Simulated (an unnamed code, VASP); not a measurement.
**ScBPt3 in VASP and in the unnamed code**

Contents of INCAR:

```
  PREC = Accurate
  ENCUT = 520
  EDIFF = 1E-7
  ISMEAR = 0
  SIGMA = 0.15
  LREAL = False
  LASPH = True
  NELM = 80
  ALGO = Fast
  ISIF = 2
  LWAVE = False
  LCHARG = True
  GGA = PE
  LELF = True
  LVHAR = True
  NBANDS = 30
```

Contents of KPOINTS:

```
Automatic mesh
0
Gamma
  12 12 12
```

The input POSCAR:

```
ScBPt3
1.0
    4.3717351026     -0.6725746312     -0.6725746312
   -0.6725746312      4.3717351026     -0.6725746312
   -0.6725746312     -0.6725746312      4.3717351026
Sc B Pt
1 1 3
Direct
    0.0000000000      0.0000000000      0.0000000000
    0.5000000000      0.5000000000      0.5000000000
    0.0000000000      0.5000000000      0.5000000000
    0.5000000000      0.5000000000      0.0000000000
    0.5000000000      0.0000000000      0.5000000000
```

Input for the unnamed code:

```yaml
crystal:
  lattice:
    - [4.3717351026, -0.6725746312, -0.6725746312]
    - [-0.6725746312, 4.3717351026, -0.6725746312]
    - [-0.6725746312, -0.6725746312, 4.3717351026]
  atoms:
    - { symbol: Sc, position: [0.0, 0.0, 0.0] }
    - { symbol: B, position: [0.5, 0.5, 0.5] }
    - { symbol: Pt, position: [0.0, 0.5, 0.5] }
    - { symbol: Pt, position: [0.5, 0.5, 0.0] }
    - { symbol: Pt, position: [0.5, 0.0, 0.5] }
basis:
  ecutwfc: 420
kpoints:
  mp_grid: { grid: [12, 12, 12] }
hamiltonian:
  xc: pbe
scf:
  occupations: { method: gaussian, width: 0.15 }
output:
  forces: true
  stress: true
  eigenvalues: true
```

Alike in both runs: task single point; functional PBE; k mesh 12 × 12 × 12; occupations gaussian, width 0.15 eV; no spin polarisation.

|  | VASP | unnamed code |
| --- | --- | --- |
| version | VASP 6.6.1 | unnamed code |
| potentials or method | VASP PAW PBE potentials, release 64 (Sc_sv, B, Pt) | scalar-relativistic, plane waves, PAW |
| plane-wave cutoff (eV) | 520 | 420 |
| valence electrons in the cell | 44 | 68 |

VASP gave:

```
gap on the k mesh at the Fermi level (eV)                     : none
pressure (GPa)                                                : 4.9
traceless stress, the component that is largest in VASP (GPa) : 2.77
```

Task: Estimate the unnamed code's values.

Result: gap on the k mesh at the Fermi level (eV): none; pressure (GPa): 4.9; traceless stress, the component that is largest in VASP (GPa): 2.74.

A gap of «none» marks a metal or a gap that the smearing closes. VASP's potentials hold 44 valence electrons a cell and the unnamed code's 68, so a difference there can come from the potentials and not from the codes.

Spin-orbit coupling is off throughout.

Time and hardware:

- unnamed code: 26 s of wall time on 1 thread of an Arm Neoverse V1, started by `dft run input.yaml --threads 1 --pin off --max-ram 2560MiB --backend cpu --events-out ev --progress --plain --runs-dir out`.

Each run was timed once on a host shared with other jobs, which can slow it. A run may also have computed things that aren't shown. The unnamed code was a development build.
